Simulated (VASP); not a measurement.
# Ta4Al (Im-3m) in VASP: notebook, part 2 of 2

VASP 6.6.1.

**3. Relaxation of cell and atoms, PBE**

This run uses another cell than the first one, of 16.17 Å³/atom.

File INCAR:

```
PREC = Accurate
ENCUT = 500
EDIFF = 1E-7
ISMEAR = 0
SIGMA = 0.2
LREAL = F
LASPH = T
NELM = 120
ALGO = Normal
ISIF = 3
LWAVE = F
LCHARG = F
GGA = PE
IBRION = 2
NSW = 36
EDIFFG = -0.08
GGA_COMPAT = F
NELMIN = 4
```

File KPOINTS:

```
Automatic mesh
0
Gamma
  4 4 4
```

File POSCAR:

```
Ta4Al
1.0
   -2.7237350300      2.7237350300      2.7237350300
    2.7237350300     -2.7237350300      2.7237350300
    2.7237350300      2.7237350300     -2.7237350300
Ta Al
4 1
Direct
    0.0000000000      0.0000000000      0.5000000000
    0.0000000000      0.5000000000      0.0000000000
    0.5000000000      0.0000000000      0.0000000000
    0.5000000000      0.5000000000      0.5000000000
    0.0000000000      0.0000000000      0.0000000000
```

Potentials or basis: VASP PAW PBE potentials, release 64 (Ta_pv, Al).

The run is started by

```console
$ cat potpaw_PBE.64/Ta_pv/POTCAR potpaw_PBE.64/Al/POTCAR > POTCAR
$ mpirun -np 1 vasp_std > vasp.out
```

OUTCAR:

```text
PREC = Accurate
   ENCUT = 500
   EDIFF = 1E-7
   ISMEAR = 0
   LREAL = F
   LASPH = T
   NELM = 120
   ISIF = 3
   GGA = PE
   IBRION = 2
   NSW = 36
   EDIFFG = -0.08
   NELMIN = 4

 ion  position               nearest neighbor table
   1  0.000  0.000  0.500-   5 2.36   5 2.36   4 2.72   2 2.72   3 2.72   2 2.72   3 2.72   4 2.72

   2  0.000  0.500  0.000-   5 2.36   5 2.36   4 2.72   1 2.72   3 2.72   1 2.72   4 2.72   3 2.72

   3  0.500  0.000  0.000-   5 2.36   5 2.36   4 2.72   1 2.72   4 2.72   2 2.72   1 2.72   2 2.72

   4  0.500  0.500  0.500-   5 2.36   5 2.36   3 2.72   1 2.72   3 2.72   2 2.72   1 2.72   2 2.72

   5  0.000  0.000  0.000-   1 2.36   2 2.36   3 2.36   4 2.36   1 2.36   2 2.36   3 2.36   4 2.36

  LATTYP: Found a body centered cubic cell.
 ALAT       =     5.4474700600

  Lattice vectors:

 A1 = (  -2.7237350300,   2.7237350300,   2.7237350300)
 A2 = (   2.7237350300,  -2.7237350300,   2.7237350300)
 A3 = (   2.7237350300,   2.7237350300,  -2.7237350300)

Analysis of symmetry for initial positions (statically):
=====================================================================
 Subroutine PRICEL returns:
 Original cell was already a primitive cell.

 Routine SETGRP: Setting up the symmetry group for a
 body centered cubic supercell.

 Subroutine GETGRP returns: Found 48 space group operations
 (whereof 48 operations were pure point group operations)
 out of a pool of 48 trial point group operations.

The static configuration has the point symmetry O_h .

Analysis of symmetry for dynamics (positions and initial velocities):
=====================================================================
 Subroutine PRICEL returns:
 Original cell was already a primitive cell.

 Routine SETGRP: Setting up the symmetry group for a
 body centered cubic supercell.

 Subroutine GETGRP returns: Found 48 space group operations
 (whereof 48 operations were pure point group operations)
 out of a pool of 48 trial point group operations.

The dynamic configuration has the point symmetry O_h .

 Subroutine INISYM returns: Found 48 space group operations
 (whereof 48 operations are pure point group operations),
 and found     1 'primitive' translations

----------------------------------------------------------------------------------------

                                     Primitive cell

  volume of cell :      80.8266

  direct lattice vectors                    reciprocal lattice vectors
    -2.723735030  2.723735030  2.723735030     0.000000000  0.183571454  0.183571454
     2.723735030 -2.723735030  2.723735030     0.183571454  0.000000000  0.183571454
     2.723735030  2.723735030 -2.723735030     0.183571454  0.183571454  0.000000000

  length of vectors
     4.717647458  4.717647458  4.717647458     0.259609240  0.259609240  0.259609240

  position of ions in fractional coordinates (direct lattice)
     0.000000000  0.000000000  0.500000000
     0.000000000  0.500000000  0.000000000
     0.500000000  0.000000000  0.000000000
     0.500000000  0.500000000  0.500000000
     0.000000000  0.000000000  0.000000000

  ion indices of the primitive-cell ions
   primitive index   ion index
                 1           1
                 2           2
                 3           3
                 4           4
                 5           5

[... 32 lines left out ...]
  0.250000  0.250000  0.250000      2.000000
 -0.250000  0.250000  0.250000      6.000000
  0.500000  0.500000  0.250000     12.000000
  0.500000  0.500000  0.500000      1.000000
   k-points           NKPTS =      8   k-points in BZ     NKDIM =      8   number of bands    NBANDS=     28
   number of dos      NEDOS =    301   number of ions     NIONS =      5
   total plane-waves  NPLWV =  46656
   dimension x,y,z NGX =    36 NGY =   36 NGZ =   36
   dimension x,y,z NGXF=    72 NGYF=   72 NGZF=   72
   ions per type =               4   1
   NGX,Y,Z   is equivalent  to a cutoff of  12.69, 12.69, 12.69 a.u.
   NGXF,Y,Z  is equivalent  to a cutoff of  25.37, 25.37, 25.37 a.u.
 SYSTEM =  unknown system
   PREC   = accura    normal or accurate (medium, high low for compatibility)
   ISTART =      0    job   : 0-new  1-cont  2-samecut
   ICHARG =      2    charge: 1-file 2-atom 10-const
   ISPIN  =      1    spin polarized calculation?
   LNONCOLLINEAR =      F non collinear calculations
   LSORBIT =      F    spin-orbit coupling
   LASPH  =      T    aspherical Exc in radial PAW
   ENCUT  =  500.0 eV  36.75 Ry    6.06 a.u.   8.60  8.60  8.60*2*pi/ulx,y,z
   NELM   =    120;   NELMIN=  4; NELMDL= -5     # of ELM steps
   EDIFF  = 0.1E-06   stopping-criterion for ELM
   LREAL  =      F    real-space projection
   EDIFFG = -.8E-01   stopping-criterion for IOM
   NSW    =     36    number of steps for IOM
   IBRION =      2    ionic relax: 0-MD 1-quasi-New 2-CG
   NFREE  =      1    steps in history (QN), initial steepest desc. (CG)
   ISIF   =      3    stress and relaxation
   ISYM   =      2    0-nonsym 1-usesym 2-fastsym
   POTIM  = 0.5000    time-step for ionic-motion
   TEBEG  =    0.0;   TEEND  =   0.0 temperature during run
   PSTRESS=    0.0 pullay stress
   NELECT =      47.0000    total number of electrons
   NUPDOWN=      -1.0000    fix difference up-down
   EMIN   =  10.00;   EMAX   =-10.00  energy-range for DOS
   EFERMI =   0.00;   METHOD = LEGACY
   ISMEAR =     0;   SIGMA  =   0.20  broadening in eV -4-tet -1-fermi 0-gaus
   EFERMI_NEDOS =   21; number of points for ismear=-14 and -15
   IALGO  =     38    algorithm
   IMIX   =      4    mixing-type and parameters
     AMIX     =   0.40;   BMIX     =  1.00
     AMIX_MAG =   1.60;   BMIX_MAG =  1.00
  volume/ion in A,a.u.               =      16.17       109.09
  Fermi-wavevector in a.u.,A,eV,Ry     =   1.366436  2.582189 25.404078  1.867147
  Thomas-Fermi vector in A             =   2.492577
   LORBIT       =      0    0 simple, 1 ext, 2 COOP (PROOUT), +10 PAW based schemes
   GGA     = PE    functional components
   LHFCALC =     F    Hartree Fock is set to
   AEXX    =    0.0000 exact exchange contribution
   IVDW    =     0    specifies the selected vdW correction
   LEPSILON=     F    determine dielectric tensor
   LRPA    =     F    only Hartree local field effects (RPA)
 conjugate gradient relaxation of ions
 non-spin polarized calculation
 Gauss-broadening in eV      SIGMA  =   0.20
  energy-cutoff  :      500.00
  volume of cell :       80.83
 maximum number of plane-waves:      2093
 NGX is ok and might be reduce to    36

--------------------------------------- Ionic step        1  -------------------------------------------

 number of electron      47.0000001 magnetization

 Free energy of the ion-electron system (eV)
  ---------------------------------------------------
  ext. energy  EPLUGINS =         0.00000000
  ---------------------------------------------------
  free energy    TOTEN  =       -42.28363729 eV

  energy without entropy =      -42.15093374  energy(sigma->0) =      -42.21728552

------------------------ aborting loop because EDIFF is reached ----------------------------------------

  FORCE on cell =-STRESS in cart. coord.  units (eV):
  Direction    XX          YY          ZZ          XY          YZ          ZX
  --------------------------------------------------------------------------------------
  -------------------------------------------------------------------------------------
  Total       27.6985627     27.6985627     27.6985627     -0.0000000      0.0000000     -0.0000000
  in kB      549.0517192    549.0517192    549.0517192     -0.0000000      0.0000000     -0.0000000
  external PRESSURE =     549.0517192 kB  Pullay stress =       0.0000000 kB
[... 26 lines left out ...]
--------------------------------------- Ionic step        2  -------------------------------------------

 number of electron      47.0000030 magnetization

 E-fermi :   1.6724     XC(G=0):  -9.2891

 val. band max:        1.6426856016   @ k =   0.0000   0.0000   0.0000
 cond. band min:       1.7165348519   @ k =   0.2500   0.2500   0.2500
 fundamental gap:      0.0738492503
 Fermi energy:         1.6724042360

 k-point     1 :       0.0000    0.0000    0.0000
  band No.  band energies     occupation
      1     -33.6800      2.00000
      2     -33.6800      2.00000
      3     -33.6800      2.00000
      4     -33.6438      2.00000
      5     -33.6438      2.00000
      6     -33.6438      2.00000
[... 353 lines left out ...]
--------------------------------------- Ionic step        5  -------------------------------------------

 number of electron      47.0000017 magnetization

 Free energy of the ion-electron system (eV)
  ---------------------------------------------------
  ext. energy  EPLUGINS =         0.00000000
  ---------------------------------------------------
  free energy    TOTEN  =       -45.60104651 eV

  energy without entropy =      -45.48622638  energy(sigma->0) =      -45.54363644

 E-fermi :   4.6480     XC(G=0): -11.2412

 val. band max:        4.6257231956   @ k =   0.2500   0.0000   0.0000
 cond. band min:       4.6668494834   @ k =   0.2500   0.2500   0.2500
 fundamental gap:      0.0411262878
 Fermi energy:         4.6480299462

 k-point     1 :       0.0000    0.0000    0.0000
  band No.  band energies     occupation
      1     -30.0811      2.00000
      2     -30.0811      2.00000
      3     -30.0811      2.00000
      4     -30.0042      2.00000
      5     -30.0042      2.00000
      6     -30.0042      2.00000
[... 269 lines left out ...]
  FREE ENERGIE OF THE ION-ELECTRON SYSTEM (eV)
  ---------------------------------------------------
  free  energy   TOTEN  =       -45.6010465112 eV

  energy  without entropy=      -45.4862263761  energy(sigma->0) =      -45.54363644

 reached required accuracy - stopping structural energy minimisation
```

OSZICAR:

```text
N       E                     dE             d eps       ncg     rms          rms(c)
DAV:   1     0.433401520309E+03    0.43340E+03   -0.24966E+04   448   0.164E+03
DAV:   2    -0.242291204168E+02   -0.45763E+03   -0.44689E+03   492   0.475E+02
DAV:   3    -0.444726275333E+02   -0.20244E+02   -0.19147E+02   600   0.817E+01
[... 55 lines left out ...]
DAV:   4    -0.456010507907E+02   -0.37806E-04   -0.54000E-04   484   0.126E-01    0.350E-02
DAV:   5    -0.456010478577E+02    0.29331E-05   -0.27461E-04   500   0.113E-01    0.412E-02
DAV:   6    -0.456010458918E+02    0.19658E-05   -0.42560E-05   496   0.370E-02    0.772E-03
DAV:   7    -0.456010464573E+02   -0.56544E-06   -0.15599E-06   500   0.577E-03    0.231E-03
DAV:   8    -0.456010465112E+02   -0.53924E-07   -0.16979E-07   300   0.247E-03
   5 F= -.45601047E+02 E0= -.45543636E+02  d E =-.331741E+01
```

CONTCAR:

```text
Ta4Al
   1.00000000000000
    -2.9670780321292538    2.9670780321292538    2.9670780321292538
     2.9670780321292538   -2.9670780321292538    2.9670780321292538
     2.9670780321292538    2.9670780321292538   -2.9670780321292538
  Ta              Al
     4     1
Direct
     0.0000000000000000    0.0000000000000000    0.5000000000000000
     0.0000000000000000    0.5000000000000000    0.0000000000000000
     0.5000000000000000    0.0000000000000000    0.0000000000000000
     0.5000000000000000    0.5000000000000000    0.5000000000000000
     0.0000000000000000    0.0000000000000000    0.0000000000000000

  0.00000000E+00  0.00000000E+00  0.00000000E+00
  0.00000000E+00  0.00000000E+00  0.00000000E+00
  0.00000000E+00  0.00000000E+00  0.00000000E+00
  0.00000000E+00  0.00000000E+00  0.00000000E+00
  0.00000000E+00  0.00000000E+00  0.00000000E+00
```

Run time: 89 s. Hardware: 1 thread of Intel Xeon 8481C, shared host; peak memory 0.22 GiB.

Results:

```yaml
Free_energy: -45.6010 eV
Relaxed_volume: 20.90 Å³/atom
Relaxed_cell: a = 5.139 Å, b = 5.139 Å, c = 5.139 Å, α = 109.47°, β = 109.47°, γ = 109.47°
Space_group_after_relaxing_to_0.1_Å: Im-3m (No. 229)
Pressure_after_relaxing: 0.0 GPa
Band_gap_on_the_k_mesh: zero (an odd number of electrons rules out a gap without spin polarisation)
```

Final structure:
```
Ta Al
1.0
    -2.96708    2.96708    2.96708
     2.96708   -2.96708    2.96708
     2.96708    2.96708   -2.96708
Ta Al
4 1
Direct
  0.00000 0.00000 0.50000
  0.00000 0.50000 0.00000
  0.50000 0.00000 0.00000
  0.50000 0.50000 0.50000
  0.00000 0.00000 0.00000
```

Caveat: the k points lie up to 0.37 Å⁻¹ apart in the final cell, too coarse for converged energies and pressures of a metal; the volume moved by over 15 % at a fixed basis, so the end points are rough; spin-orbit coupling is left out, which moves the levels of the heavy elements.

The gap in the log of VASP goes by the Fermi energy; the results here count the filled bands.